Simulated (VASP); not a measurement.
Here is a VASP 6.6.1 calculation.

File INCAR:

```
SYSTEM = Sb
PREC = Accurate ; ENCUT = 520
EDIFF = 1E-7 ; ISMEAR = 0
SIGMA = 0.1 ; LREAL = .False.
LASPH = .True. ; NELM = 60
ALGO = Fast ; ISIF = 2
LWAVE = .False. ; LCHARG = .True.
LELF = .True. ; LVHAR = .True.
NBANDS = 18
```

The input KPOINTS:

```
regular mesh
0
Gamma
  12 12 6
  0 0 0
```

The input POSCAR:

```
Sb
1.0
    4.2524400684     -0.0000000289      0.0000000000
   -2.1262200092      3.6827211418      0.0000000000
    0.0000000000      0.0000000000      9.7057662000
Sb
4
Direct
    0.0000000000      0.0000000000      0.7892080000
    0.0000000000      0.0000000000      0.2107920000
    0.3333333333      0.6666666667      0.6269890000
    0.6666666667      0.3333333333      0.3730110000
```

Potentials or basis: VASP PAW LDA potentials, release 64 (Sb).

The run is started by

```console
$ cat potpaw_LDA.64/Sb/POTCAR > POTCAR
$ mpirun -np 1 vasp_std > vasp.out
```

(1) What does it give for the band gap on the k mesh?

(2) Predict the pressure.

## Answers

(1) zero (bands 10 and 11 overlap by 0.35 eV).

(2) -2.6 GPa.

Caveat: spin-orbit coupling is left out, which moves the levels of the heavy elements.

Timing: the LDA single point behind this (4 atoms in its input) took 6.5 min of wall time on one MPI rank of AMD EPYC 9755. The host was shared with other jobs.
